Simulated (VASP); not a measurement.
PtBr, 4 atoms in the cell. Symmetry: P6_3mc, No. 186, hexagonal system. Conventional cell: a = 4.144 Å, b = 4.144 Å, c = 6.636 Å, α = 90.00°, β = 90.00°, γ = 120.00°. Within 3.3 Å of Pt (site symmetry 3m) lie 4 Br at 2.52 to 2.54 Å. Within 3.3 Å of Br (site symmetry 3m) lie 4 Pt at 2.52 to 2.54 Å. 

```yaml
Program: VASP 6.6.1
Task: relaxation of cell and atoms
Functional: PBE
Potentials_or_basis: VASP PAW PBE potentials, release 64 (Pt, Br)
Cutoff: 600 eV
k_mesh: 12 × 12 × 8
Occupations: gaussian, width 0.1 eV
Spin: no spin polarisation
Dipole_correction: no
Further_INCAR_settings: ALGO = Normal; EDIFF = 1e-07; IBRION = 2; EDIFFG = -0.01; NSW = 100; ISIF = 3
```

Potentials or basis: VASP PAW PBE potentials, release 64 (Pt, Br).

Command:

```console
$ cat potpaw_PBE.64/Pt/POTCAR potpaw_PBE.64/Br/POTCAR > POTCAR
$ mpirun -np 1 vasp_std > vasp.out
```

Hardware: 1 thread of Intel(R) Xeon(R) 6975P-C (Granite Rapids), on a shared host.

Q: Estimate the wall time of this run.

A: Run time: 38 min on 1 thread of Intel(R) Xeon(R) 6975P-C (Granite Rapids), on a shared host, peak memory 0.44 GiB. Counts: scf iterations 226, k points 95, ion steps 27.
